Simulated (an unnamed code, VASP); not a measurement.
## One calculation of PbS, two programs

Contents of INCAR:

```
PREC     = Accurate       # precision mode
ENCUT    = 600            # plane-wave cutoff, eV
EDIFF    = 1E-6           # SCF threshold, eV
ISMEAR   = -1             # smearing method
SIGMA    = 0.05           # smearing width, eV
LREAL    = False          # projectors in reciprocal space
LASPH    = True           # aspherical terms in the spheres
NELM     = 60             # most SCF steps
ALGO     = Normal         # electronic algorithm
ISIF     = 3              # what is computed and relaxed
LWAVE    = False          # write WAVECAR
LCHARG   = False          # write CHGCAR
GGA      = PE             # functional
IBRION   = 2              # ionic algorithm
NSW      = 100            # ionic steps
EDIFFG   = -0.005         # ionic threshold
```

The input KPOINTS:

```
regular mesh
0
Gamma
  12 12 12
```

The input POSCAR:

```
PbS
1.0
    0.0000000000      2.6934405027      2.6934405027
    2.6934405027      0.0000000000      2.6934405027
    2.6934405027      2.6934405027      0.0000000000
Pb S
1 1
Direct
    0.0000000000      0.0000000000      0.0000000000
    0.5000000000      0.5000000000      0.5000000000
```

Input for the unnamed code:

```yaml
crystal:
  lattice:
    - [0.0, 2.6934405027, 2.6934405027]
    - [2.6934405027, 0.0, 2.6934405027]
    - [2.6934405027, 2.6934405027, 0.0]
  atoms:
    - { symbol: Pb, position: [0.0, 0.0, 0.0] }
    - { symbol: S, position: [0.5, 0.5, 0.5] }
kpoints:
  mp_grid: { grid: [12, 12, 12] }
scf:
  occupations: { method: fermi_dirac, width: 0.05 }
hamiltonian:
  xc: pbe
  pseudopotentials: { kind: paw }
output:
  forces: true
  stress: true
  write_density: true
  write_potential: true
  elf: true
  volumetric_format: npy
relax:
  f_tol: 0.005
  max_steps: 80
  cell: {}
```

Alike in both runs: task relaxation of cell and atoms; functional PBE; k mesh 12 × 12 × 12; occupations fermi-dirac, width 0.05 eV; no spin polarisation.

|  | VASP | unnamed code |
| --- | --- | --- |
| version | VASP 6.6.1 | unnamed code |
| potentials or method | VASP PAW PBE potentials, release 64 (Pb_d, S) | PAW with the unnamed code's default frozen-core files, scalar-relativistic |
| plane-wave cutoff (eV) | 600 | 420 |
| valence electrons in the cell | 20 | 20 |

|  | VASP | unnamed code | unnamed code less VASP |
| --- | --- | --- | --- |
| relaxed volume (Å³/atom) | 27.09 | 27.12 | +0.027 |
| relaxed cell length with the largest relative difference (Å) | 4.247 | 4.249 | +0.0014 |

Spin-orbit coupling is off throughout. Noted on VASP's run: the volume moved by over 15 %.

How long it took:

|  | unnamed code | VASP |
| --- | --- | --- |
| wall time | 15 s | not given |
| run on | 1 thread | 1 core |
| processor | not recorded | Intel Xeon 8259CL |
| launch command | `dft run input.yaml --threads 1 --pin off --max-ram 2048MiB --backend cpu --events-out ev --progress --plain --runs-dir out` | `mpirun -np 1 vasp_std > vasp.out` |

Each run was timed once on a shared host, so it is rough. The unnamed code's time covers its whole relaxation, of 8 steps. The unnamed code was a development build. These times show the scale of the cost.
